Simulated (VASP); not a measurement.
Crystal: Mg6ZrN.

```
Mg Zr N
1.0
     0.00000    3.99237    3.99237
     3.99237    0.00000    3.99237
     3.99237    3.99237    0.00000
Mg Zr N
6 1 1
Direct
  0.36787 0.36787 0.36787
  0.36787 0.36787 0.89638
  0.36787 0.89638 0.36787
  0.89638 0.36787 0.36787
  0.50000 0.50000 0.50000
  0.00000 0.00000 0.00000
  0.75000 0.75000 0.75000
  0.25000 0.25000 0.25000
```

The cell was generated, and may not be a known phase.

- Program: VASP 6.6.1
- Task: relaxation of cell and atoms
- Functional: PBE
- Potentials or basis: VASP PAW PBE potentials, release 64 (Mg, Zr_sv, N)
- Cutoff: 600 eV
- k mesh: 4 × 4 × 4
- Occupations: gaussian, width 0.2 eV
- Spin: no spin polarisation

At the start: pressure 53.1 GPa; volume 15.91 Å³/atom.

Question: Where does the relaxation end?

Answer: Over 6 steps the energy falls by 1513.5 meV/atom and the volume is 31.57 Å³/atom (+98.4 %); space group F-43m (No. 216, to 0.1 Å) before and after.

Step by step:
```csv
step,energy change (eV),largest force (eV/Å),pressure (GPa),volume (Å³)
1,0.0000,0.1715,53.12,127.27
2,-10.7812,3.5515,-1.23,251.23
3,-10.8242,3.5947,1.02,229.12
4,-10.8447,3.5885,0.05,237.49
5,-12.1072,0.0864,0.03,252.16
6,-12.1080,0.0072,0.06,252.54
```

Final structure:
```cif
data_structure
_symmetry_space_group_name_H-M 'P 1'
_symmetry_Int_Tables_number 1
_cell_length_a 7.0949
_cell_length_b 7.0949
_cell_length_c 7.0949
_cell_angle_alpha 60.000
_cell_angle_beta 60.000
_cell_angle_gamma 60.000
_cell_volume 252.54
loop_
_atom_site_label
_atom_site_type_symbol
_atom_site_fract_x
_atom_site_fract_y
_atom_site_fract_z
_atom_site_occupancy
Mg1 Mg 0.35824 0.35824 0.35824 1
Mg2 Mg 0.35824 0.35824 0.92528 1
Mg3 Mg 0.35824 0.92528 0.35824 1
Mg4 Mg 0.92528 0.35824 0.35824 1
Mg5 Mg 0.50000 0.50000 0.50000 1
Mg6 Mg 0.00000 0.00000 0.00000 1
Zr1 Zr 0.75000 0.75000 0.75000 1
N1 N 0.25000 0.25000 0.25000 1
```

Caveat: the volume moved by over 15 % at a fixed basis, so the end points are rough.

Cost: the PBE cell relaxation behind this (8 atoms in its input) took 5.5 min on one MPI rank of Intel Xeon 8481C. Launch command: `mpirun -np 1 vasp_std > vasp.out`. The host was shared with other jobs.
